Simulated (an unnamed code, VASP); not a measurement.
One calculation of ZnAu, two programs

File INCAR:

```
  PREC = Accurate
  ENCUT = 500
  EDIFF = 1E-7
  ISMEAR = -1
  SIGMA = 0.1
  LREAL = False
  LASPH = True
  NELM = 120
  ALGO = Normal
  ISIF = 3
  LWAVE = False
  LCHARG = False
  GGA = PS
  IBRION = 2
  NSW = 100
  EDIFFG = -0.002
  GGA_COMPAT = False
  NELMIN = 4
```

File KPOINTS:

```
Automatic mesh
0
Gamma
  12 12 12
```

The input POSCAR:

```
ZnAu
1.0
    3.1470000000      0.0000000000      0.0000000000
    0.0000000000      3.1470000000      0.0000000000
    0.0000000000      0.0000000000      3.1470000000
Zn Au
1 1
Direct
    0.5000000000      0.5000000000      0.5000000000
    0.0000000000      0.0000000000      0.0000000000
```

Input for the unnamed code:

```yaml
crystal:
  lattice:
    - [3.147, 0.0, 0.0]
    - [0.0, 3.147, 0.0]
    - [0.0, 0.0, 3.147]
  atoms:
    - { symbol: Zn, position: [0.5, 0.5, 0.5] }
    - { symbol: Au, position: [0.0, 0.0, 0.0] }
kpoints:
  mp_grid: { grid: [12, 12, 12] }
scf:
  occupations: { method: fermi_dirac, width: 0.1 }
hamiltonian:
  xc: pbesol
  pseudopotentials: { kind: paw }
relax:
  f_tol: 0.002
  max_steps: 80
  cell: {}
output:
  forces: true
  stress: true
```

Alike in both runs: task relaxation of cell and atoms; functional PBEsol; k mesh 12 × 12 × 12; occupations fermi-dirac, width 0.1 eV; no spin polarisation.

|  | VASP | unnamed code |
| --- | --- | --- |
| version | VASP 6.6.1 | unnamed code |
| potentials or method | VASP PAW PBE potentials, release 64 (Zn, Au) | PAW with the unnamed code's default frozen-core files, scalar-relativistic |
| plane-wave cutoff (eV) | 500 | 420 |
| valence electrons in the cell | 23 | 31 |

VASP gave:

- relaxed volume (Å³/atom): 15.33
- relaxed length of the cell vector where the two differ most in proportion (Å): 3.130

Q: What did the unnamed code give for the same quantities?

A: Relaxed volume (Å³/atom): 15.31; relaxed length of the cell vector where the two differ most in proportion (Å): 3.129.

VASP's potentials were made for PBE, not for PBEsol. VASP's potentials hold 23 valence electrons a cell and the unnamed code's 31, so a difference there can come from the potentials and not from the codes.

Spin-orbit coupling is off throughout.

Cost of the runs:

|  | unnamed code | VASP |
| --- | --- | --- |
| wall time | 6.1 s | not given |
| run on | 1 thread | 1 core |
| processor | Intel Xeon 6975P-C (Granite Rapids) | Intel Xeon 8259CL |
| launch command | `dft run input.yaml --threads 1 --pin off --max-ram 3072MiB --backend cpu --events-out ev --progress --plain --runs-dir out` | `mpirun -np 1 vasp_std > vasp.out` |

Each run was timed once on a host shared with other jobs, which can slow it. The unnamed code's time covers its whole relaxation, of 5 steps. The unnamed code was a development build. These times show the scale of the cost.
